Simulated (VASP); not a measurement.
# C (Fmmm) in VASP: further runs, part 2 of 2

VASP 6.6.1.

**4. Single point, PBE+D3(BJ) (8.94 Å³/atom)**

Contents of INCAR:

```
PREC = Accurate
ENCUT = 520
EDIFF = 1E-6
ISMEAR = 0
SIGMA = 0.03
LREAL = False
LASPH = True
NELM = 60
ALGO = Normal
ISIF = 2
LWAVE = False
LCHARG = False
GGA = PE
IVDW = 12
NBANDS = 11
```

Contents of KPOINTS:

```
regular mesh
0
Gamma
  18 18 18
```

Contents of POSCAR:

```
C
1.0
    0.0000000000      2.3373403778      3.2467943779
    1.1779656890      0.0000000000      3.2467943779
    1.1779656890      2.3373403778      0.0000000000
C
2
Direct
    0.1666966007      0.8333033993      0.1666966007
    0.8333033993      0.1666966007      0.8333033993
```

Potentials or basis: VASP PAW PBE potentials, release 64 (C).

Started as:

```
$ cat potpaw_PBE.64/C/POTCAR > POTCAR
$ mpirun -np 1 vasp_std > vasp.out
```

OUTCAR:

```text
PREC = Accurate
   ENCUT = 520
   EDIFF = 1E-6
   ISMEAR = 0
   LREAL = False
   LASPH = True
   NELM = 60
   ISIF = 2
   GGA = PE
   IVDW = 12
 IVDW          = 12

 ion  position               nearest neighbor table
   1  0.167  0.833  0.167-   2 1.41   2 1.41   2 1.56
   2  0.833  0.167  0.833-   1 1.41   1 1.41   1 1.56

  LATTYP: Found a face centered orthorhombic cell.
 ALAT       =     2.3559313780
 B/A-ratio  =     1.9842177065
 C/A-ratio  =     2.7562724519

  Lattice vectors:

 A1 = (   0.0000000000,   2.3373403778,   3.2467943779)
 A2 = (   1.1779656890,   0.0000000000,   3.2467943779)
 A3 = (   1.1779656890,   2.3373403778,   0.0000000000)

Analysis of symmetry for initial positions (statically):
=====================================================================
 Subroutine PRICEL returns:
 Original cell was already a primitive cell.

 Routine SETGRP: Setting up the symmetry group for a
 face centered orthorhombic supercell.

 Subroutine GETGRP returns: Found  8 space group operations
 (whereof  8 operations were pure point group operations)
 out of a pool of  8 trial point group operations.

The static configuration has the point symmetry D_2h.

Analysis of symmetry for dynamics (positions and initial velocities):
=====================================================================
 Subroutine PRICEL returns:
 Original cell was already a primitive cell.

 Routine SETGRP: Setting up the symmetry group for a
 face centered orthorhombic supercell.

 Subroutine GETGRP returns: Found  8 space group operations
 (whereof  8 operations were pure point group operations)
 out of a pool of  8 trial point group operations.

The dynamic configuration has the point symmetry D_2h.

 Subroutine INISYM returns: Found  8 space group operations
 (whereof  8 operations are pure point group operations),
 and found     1 'primitive' translations

----------------------------------------------------------------------------------------

                                     Primitive cell

  volume of cell :      17.8788

  direct lattice vectors                    reciprocal lattice vectors
     0.000000000  2.337340378  3.246794378    -0.424460580  0.213918351  0.153998049
     1.177965689  0.000000000  3.246794378     0.424460580 -0.213918351  0.153998049
     1.177965689  2.337340378  0.000000000     0.424460580  0.213918351 -0.153998049

  length of vectors
     4.000604176  3.453878530  2.617396265     0.499643117  0.499643117  0.499643117

  position of ions in fractional coordinates (direct lattice)
     0.166696601  0.833303399  0.166696601
     0.833303399  0.166696601  0.833303399

  ion indices of the primitive-cell ions
   primitive index   ion index
                 1           1
                 2           2

----------------------------------------------------------------------------------------

 KPOINTS: regular mesh

Automatic generation of k-mesh.
 Grid dimensions read from file:
 generate k-points for:   18   18   18

 Generating k-lattice:

  Cartesian coordinates                     Fractional coordinates (reciprocal lattice)
    -0.023581143  0.011884353  0.008555447     0.055555556 -0.000000000  0.000000000
     0.023581143 -0.011884353  0.008555447    -0.000000000  0.055555556  0.000000000
     0.023581143  0.011884353 -0.008555447     0.000000000  0.000000000  0.055555556

  Length of vectors
     0.027757951  0.027757951  0.027757951

  Shift w.r.t. Gamma in fractional coordinates (k-lattice)
     0.000000000  0.000000000  0.000000000

 Subroutine IBZKPT returns following result:
 ===========================================

 Found    865 irreducible k-points:

 Following reciprocal coordinates:
            Coordinates               Weight
  0.000000  0.000000  0.000000      1.000000
  0.055556  0.000000 -0.000000      8.000000
  0.111111  0.000000 -0.000000      8.000000
  0.166667 -0.000000 -0.000000      8.000000
  0.222222  0.000000 -0.000000      8.000000
  0.277778  0.000000 -0.000000      8.000000
[... 16 lines left out ...]
 -0.277778  0.055556 -0.000000      8.000000
 -0.222222  0.055556  0.000000      8.000000
 [... further k-points ...]
   k-points           NKPTS =    865   k-points in BZ     NKDIM =    865   number of bands    NBANDS=     11
   number of dos      NEDOS =    301   number of ions     NIONS =      2
   total plane-waves  NPLWV =  16800
   dimension x,y,z NGX =    30 NGY =   28 NGZ =   20
   dimension x,y,z NGXF=    60 NGYF=   56 NGZF=   40
   ions per type =               2
   NGX,Y,Z   is equivalent  to a cutoff of  12.47, 13.48, 12.70 a.u.
   NGXF,Y,Z  is equivalent  to a cutoff of  24.93, 26.95, 25.41 a.u.
 SYSTEM =  unknown system
   PREC   = accura    normal or accurate (medium, high low for compatibility)
   ISTART =      0    job   : 0-new  1-cont  2-samecut
   ICHARG =      2    charge: 1-file 2-atom 10-const
   ISPIN  =      1    spin polarized calculation?
   LNONCOLLINEAR =      F non collinear calculations
   LSORBIT =      F    spin-orbit coupling
   LASPH  =      T    aspherical Exc in radial PAW
   ENCUT  =  520.0 eV  38.22 Ry    6.18 a.u.   7.44  6.42  4.87*2*pi/ulx,y,z
   NELM   =     60;   NELMIN=  2; NELMDL= -5     # of ELM steps
   EDIFF  = 0.1E-05   stopping-criterion for ELM
   LREAL  =      F    real-space projection
[... 7 lines left out ...]
   TEBEG  =    0.0;   TEEND  =   0.0 temperature during run
   PSTRESS=    0.0 pullay stress
   NELECT =       8.0000    total number of electrons
   NUPDOWN=      -1.0000    fix difference up-down
   EMIN   =  10.00;   EMAX   =-10.00  energy-range for DOS
   EFERMI =   0.00;   METHOD = LEGACY
   ISMEAR =     0;   SIGMA  =   0.03  broadening in eV -4-tet -1-fermi 0-gaus
   EFERMI_NEDOS =   21; number of points for ismear=-14 and -15
   IALGO  =     38    algorithm
   IMIX   =      4    mixing-type and parameters
     AMIX     =   0.40;   BMIX     =  1.00
     AMIX_MAG =   1.60;   BMIX_MAG =  1.00
  volume/ion in A,a.u.               =       8.94        60.33
  Fermi-wavevector in a.u.,A,eV,Ry     =   1.252156  2.366231 21.332495  1.567894
  Thomas-Fermi vector in A             =   2.386069
   LORBIT       =      0    0 simple, 1 ext, 2 COOP (PROOUT), +10 PAW based schemes
   GGA     = PE    functional components
   LHFCALC =     F    Hartree Fock is set to
   AEXX    =    0.0000 exact exchange contribution
   IVDW    =    12    specifies the selected vdW correction
   LEPSILON=     F    determine dielectric tensor
   LRPA    =     F    only Hartree local field effects (RPA)
 non-spin polarized calculation
 Gauss-broadening in eV      SIGMA  =   0.03
  energy-cutoff  :      520.00
  volume of cell :       17.88
 maximum number of plane-waves:       498
 NGX is ok and might be reduce to    30

 number of electron       8.0000000 magnetization

 Free energy of the ion-electron system (eV)
  ---------------------------------------------------
  ext. energy  EPLUGINS =         0.00000000
  ---------------------------------------------------
  free energy    TOTEN  =       -17.90576543 eV

  energy without entropy =      -17.90576543  energy(sigma->0) =      -17.90576543

 E-fermi :   4.8606     XC(G=0): -10.4022

 val. band max:        4.7129095578   @ k =   0.5000  -0.1667   0.3333
 cond. band min:       4.9926076607   @ k =  -0.2222   0.1111   0.2778
 fundamental gap:      0.2796981029
 Fermi energy:         4.8605919157

 k-point     1 :       0.0000    0.0000    0.0000
  band No.  band energies     occupation
      1     -14.6289      2.00000
      2      -1.3150      2.00000
      3       1.0547      2.00000
      4       2.1370      2.00000
      5       9.4572      0.00000
      6       9.7440      0.00000
      7      14.1079      0.00000
      8      15.1182      0.00000
      9      17.3989      0.00000
     10      26.6381      0.00000
     11      30.0712      0.00000
[... 309 lines left out ...]
 k-point    24 :      -0.2222    0.0556    0.0000
  band No.  band energies     occupation
      1     -12.7215      2.00000
      2      -2.8950      2.00000
      3      -1.0530      2.00000
      4       0.5615      2.00000
      5      10.5229      0.00000
      6      10.6243      0.00000
      7      12.1131      0.00000
      8      16.3819      0.00000
      9      22.0852      0.00000
     10      22.7655      0.00000
     11      26.2526      0.00000

 [... further k-points ...]

------------------------ aborting loop because EDIFF is reached ----------------------------------------

 Edisp (eV)   -0.31557

 E8    (eV) :    -0.0899

  FORCE on cell =-STRESS in cart. coord.  units (eV):
  Direction    XX          YY          ZZ          XY          YZ          ZX
  --------------------------------------------------------------------------------------
  -------------------------------------------------------------------------------------
  Total       4.10674    -8.72171     0.29499     0.00000     0.00000     0.00000
  in kB     368.01736  -781.57901    26.43492     0.00000     0.00000     0.00000
  external pressure =     -129.04 kB  Pullay stress =        0.00 kB

 VOLUME and BASIS-vectors are now :
 -----------------------------------------------------------------------------
  energy-cutoff  :      520.00
  volume of cell :       17.88
      direct lattice vectors                 reciprocal lattice vectors
     0.000000000  2.337340378  3.246794378    -0.424460580  0.213918351  0.153998049
     1.177965689  0.000000000  3.246794378     0.424460580 -0.213918351  0.153998049
     1.177965689  2.337340378  0.000000000     0.424460580  0.213918351 -0.153998049

 POSITION                                       TOTAL-FORCE (eV/Angst)
 -----------------------------------------------------------------------------------
      1.17797      0.77925      3.24679         0.000000     -0.314045      0.000000
      1.17797      3.89543      3.24679         0.000000      0.314045      0.000000
 -----------------------------------------------------------------------------------
    total drift:                                0.000000      0.000000     -0.000000

  FREE ENERGIE OF THE ION-ELECTRON SYSTEM (eV)
  ---------------------------------------------------
  free  energy   TOTEN  =       -18.2213365278 eV

  energy  without entropy=      -18.2213365278  energy(sigma->0) =      -18.22133653
```

OSZICAR:

```text
N       E                     dE             d eps       ncg     rms          rms(c)
DAV:   1     0.156184182136E+01    0.15618E+01   -0.41425E+03 19444   0.650E+02
DAV:   2    -0.184402095094E+02   -0.20002E+02   -0.19017E+02 25089   0.119E+02
DAV:   3    -0.189244593186E+02   -0.48425E+00   -0.48327E+00 23373   0.149E+01
DAV:   4    -0.189262611276E+02   -0.18018E-02   -0.18017E-02 21231   0.113E+00
DAV:   5    -0.189262680959E+02   -0.69684E-05   -0.69683E-05 23115   0.648E-02    0.594E+00
DAV:   6    -0.181440890549E+02    0.78218E+00   -0.68843E-01 21447   0.494E+00    0.342E+00
DAV:   7    -0.179030621130E+02    0.24103E+00   -0.75438E-01 22250   0.518E+00    0.948E-01
DAV:   8    -0.179059346515E+02   -0.28725E-02   -0.19150E-02 20928   0.930E-01    0.120E-01
DAV:   9    -0.179057043272E+02    0.23032E-03   -0.71642E-04 22263   0.179E-01    0.497E-02
DAV:  10    -0.179057606004E+02   -0.56273E-04   -0.83694E-05 21259   0.668E-02    0.159E-02
DAV:  11    -0.179057651658E+02   -0.45655E-05   -0.66828E-06 22138   0.190E-02    0.345E-03
DAV:  12    -0.179057654347E+02   -0.26882E-06   -0.77998E-07 21162   0.661E-03
   1 F= -.18221337E+02 E0= -.18221337E+02  d E =-.131660E-12
```

Wall time 3.5 min (1 thread of Intel Xeon Platinum 8259CL at 2.50GHz (Skylake/Cascade Lake), shared host); peak memory 0.26 GiB.

What came out:

* Free energy: -18.2213 eV
* Pressure: -12.9 GPa
* Largest force: 0.314 eV/Å
* Dispersion energy per atom: -0.158 eV

Forces in eV/Å, atoms in the order of the input:
```
C    0.000 -0.314  0.000
C    0.000  0.314  0.000
```

Caveat: the stress differs along the axes, from -78 to 37 GPa.

**5. Single point, PBE+D3(BJ)**

Contents of INCAR:

```
  PREC = Accurate
  ENCUT = 520
  EDIFF = 1E-7
  ISMEAR = 0
  SIGMA = 0.03
  LREAL = False
  LASPH = True
  NELM = 100
  ALGO = Normal
  ISIF = 2
  LWAVE = False
  LCHARG = False
  GGA = PE
  IVDW = 12
  NBANDS = 11
```

KPOINTS is that of step 4.

Contents of POSCAR:

```
C
1.0
    0.0000000000      2.1341012763      3.3978816909
    1.2327815012      0.0000000000      3.3978816909
    1.2327815012      2.1341012763      0.0000000000
C
2
Direct
    0.1666966007      0.8333033993      0.1666966007
    0.8333033993      0.1666966007      0.8333033993
```

Potentials or basis: VASP PAW PBE potentials, release 64 (C).

Started as:

```
$ cat potpaw_PBE.64/C/POTCAR > POTCAR
$ mpirun -np 1 vasp_std > vasp.out
```

OUTCAR:

```text
PREC = Accurate
   ENCUT = 520
   EDIFF = 1E-7
   ISMEAR = 0
   LREAL = False
   LASPH = True
   NELM = 100
   ISIF = 2
   GGA = PE
   IVDW = 12
 IVDW          = 12

 ion  position               nearest neighbor table
   1  0.167  0.833  0.167-   2 1.42   2 1.42   2 1.42
   2  0.833  0.167  0.833-   1 1.42   1 1.42   1 1.42

  LATTYP: Found a face centered orthorhombic cell.
 ALAT       =     2.4655630024
 B/A-ratio  =     1.7311269468
 C/A-ratio  =     2.7562724518

  Lattice vectors:

 A1 = (   0.0000000000,   2.1341012763,   3.3978816909)
 A2 = (   1.2327815012,   0.0000000000,   3.3978816909)
 A3 = (   1.2327815012,   2.1341012763,   0.0000000000)

Analysis of symmetry for initial positions (statically):
=====================================================================
 Subroutine PRICEL returns:
 Original cell was already a primitive cell.

 Routine SETGRP: Setting up the symmetry group for a
 face centered orthorhombic supercell.

 Subroutine GETGRP returns: Found  8 space group operations
 (whereof  8 operations were pure point group operations)
 out of a pool of  8 trial point group operations.

The static configuration has the point symmetry D_2h.

[... 172 lines left out ...]
      3       1.5582      2.00000
      4       1.5708      2.00000
      5       8.7533      0.00000
      6      12.9007      0.00000
      7      12.9611      0.00000
      8      15.9680      0.00000
      9      17.1816      0.00000
     10      27.2015      0.00000
     11      29.8161      0.00000
[... 309 lines left out ...]
 k-point    24 :      -0.2222    0.0556   -0.0000
  band No.  band energies     occupation
      1     -13.2339      2.00000
      2      -3.5276      2.00000
      3      -0.7186      2.00000
      4      -0.1633      2.00000
      5      10.7199      0.00000
      6      11.3093      0.00000
      7      12.6037      0.00000
      8      18.9396      0.00000
      9      20.6452      0.00000
     10      22.8391      0.00000
     11      27.7905      0.00000

 [... further k-points ...]

------------------------ aborting loop because EDIFF is reached ----------------------------------------

 Edisp (eV)   -0.30795

 E8    (eV) :    -0.0871

  FORCE on cell =-STRESS in cart. coord.  units (eV):
  Direction    XX          YY          ZZ          XY          YZ          ZX
  --------------------------------------------------------------------------------------
  -------------------------------------------------------------------------------------
  Total       0.07859     0.08021    -0.00806    -0.00000     0.00000     0.00000
  in kB       7.04304     7.18830    -0.72241    -0.00000     0.00000     0.00000
  external pressure =        4.50 kB  Pullay stress =        0.00 kB

 VOLUME and BASIS-vectors are now :
 -----------------------------------------------------------------------------
  energy-cutoff  :      520.00
  volume of cell :       17.88
      direct lattice vectors                 reciprocal lattice vectors
     0.000000000  2.134101276  3.397881691    -0.405586878  0.234290662  0.147150503
     1.232781501  0.000000000  3.397881691     0.405586878 -0.234290662  0.147150503
     1.232781501  2.134101276  0.000000000     0.405586878  0.234290662 -0.147150503

 POSITION                                       TOTAL-FORCE (eV/Angst)
 -----------------------------------------------------------------------------------
      1.23278      0.71149      3.39788         0.000000     -0.002280      0.000000
      1.23278      3.55671      3.39788         0.000000      0.002280      0.000000
 -----------------------------------------------------------------------------------
    total drift:                                0.000000      0.000000     -0.000000

  FREE ENERGIE OF THE ION-ELECTRON SYSTEM (eV)
  ---------------------------------------------------
  free  energy   TOTEN  =       -18.7321699039 eV

  energy  without entropy=      -18.7321645428  energy(sigma->0) =      -18.73216722
```

stdout:

```text
POSCAR found type information on POSCAR C
 POSCAR found :  1 types and       2 ions
 scaLAPACK will be used
 LDA part: xc-table for (Slater+PW92), standard interpolation
 POSCAR, INCAR and KPOINTS ok, starting setup
 FFT: planning ... GRIDC
 FFT: planning ... GRID_SOFT
 FFT: planning ... GRID
 WAVECAR not read
 entering main loop
```

Run time: 3.3 min. Hardware: 1 thread of Intel Xeon Platinum 8259CL at 2.50GHz (Skylake/Cascade Lake), shared host; peak memory 0.26 GiB.

What came out:

* Free energy: -18.7322 eV
* Pressure: 0.5 GPa
* Dispersion energy per atom: -0.154 eV

Forces on the atoms (eV/Å):
```
C    0.000 -0.002  0.000
C    0.000  0.002  0.000
```

Stress tensor (GPa, compression positive):
```
 0.70  0.00  0.00
 0.00  0.72  0.00
 0.00  0.00 -0.07
```

**6. Single point, PBE+D3(BJ) (9.30 Å³/atom)**

This run uses another cell than the first one, of 9.30 Å³/atom.

Contents of INCAR:

```
SYSTEM = C
ALGO     = Normal         ! electronic algorithm
EDIFF    = 1E-6           ! SCF threshold, eV
ENCUT    = 520            ! plane-wave cutoff, eV
GGA      = PE             ! functional
ISIF     = 2              ! what is computed and relaxed
ISMEAR   = 0              ! smearing method
IVDW     = 12             ! dispersion correction
LASPH    = .TRUE.         ! aspherical terms in the spheres
LCHARG   = .TRUE.         ! write CHGCAR
LELF     = .TRUE.         ! ELF
LREAL    = .FALSE.        ! projectors in reciprocal space
LVHAR    = .TRUE.       
LWAVE    = .FALSE.        ! write WAVECAR
NBANDS   = 11             ! bands
NELM     = 60             ! most SCF steps
PREC     = Accurate       ! precision mode
SIGMA    = 0.03           ! smearing width, eV
```

Contents of KPOINTS:

```
k-points
0
G
  18 18 18
  0 0 0
```

Contents of POSCAR:

```
C
1.0
    0.0000000000      2.4410901109      3.2399669644
    1.1754886431      0.0000000000      3.2399669644
    1.1754886431      2.4410901109      0.0000000000
C
2
Direct
    0.1666966007      0.8333033993      0.1666966007
    0.8333033993      0.1666966007      0.8333033993
```

Potentials or basis: VASP PAW PBE potentials, release 64 (C).

Started as:

```
$ cat potpaw_PBE.64/C/POTCAR > POTCAR
$ mpirun -np 1 vasp_std > vasp.out
```

Wall time 3.2 min (1 thread of Intel Xeon Platinum 8259CL at 2.50GHz (Skylake/Cascade Lake), shared host); peak memory 0.27 GiB.

It converged, with:

- Free energy: -17.7530 eV
- Pressure: -23.8 GPa
- Largest force: 0.484 eV/Å
- Dispersion energy per atom: -0.154 eV

Forces on the atoms (eV/Å):
```
C    0.000  0.484  0.000
C    0.000 -0.484  0.000
```

Stress tensor (GPa, compression positive):
```
  31.99    0.00    0.00
   0.00 -106.52    0.00
   0.00    0.00    3.05
```

Caveat: the stress differs along the axes, from -107 to 32 GPa.

**7. The runs side by side**

```tsv
cell	pressure (GPa)	largest force (eV/Å)
a = 4.055, b = 3.783, c = 2.337 Å, angles 79.1, 66.4, 34.5°, 2 atoms	26.9	3.14
a = 4.005, b = 3.560, c = 2.513 Å, angles 80.5, 61.3, 38.2°, 2 atoms	-5.2	0.38
a = 4.001, b = 3.454, c = 2.617 Å, angles 81.2, 58.6, 40.3°, 2 atoms	-12.9	0.31
a = 4.012, b = 3.615, c = 2.465 Å, angles 80.2, 62.6, 37.2°, 2 atoms	0.5	-
a = 4.057, b = 3.447, c = 2.709 Å, angles 81.5, 57.2, 41.3°, 2 atoms	-23.8	0.48
```

Alike in all rows: task single point; level PBE+D3(BJ); potentials or basis VASP PAW PBE potentials, release 64 (C); no spin polarisation; k mesh 18 × 18 × 18; cutoff (eV) 520; smearing gaussian 0.03 eV.

Caveats: the stress differs along the axes, from -27 to 109 GPa (at least some runs); forces of over 1 eV/Å act on the atoms, so gaps and moduli don't describe the material at rest (at least some runs); the stress differs along the axes, from -28 to 12 GPa (at least some runs); the stress differs along the axes, from -78 to 37 GPa (at least some runs); the stress differs along the axes, from -107 to 32 GPa (at least some runs).

Absolute energies hang on the potentials; compare differences alone.
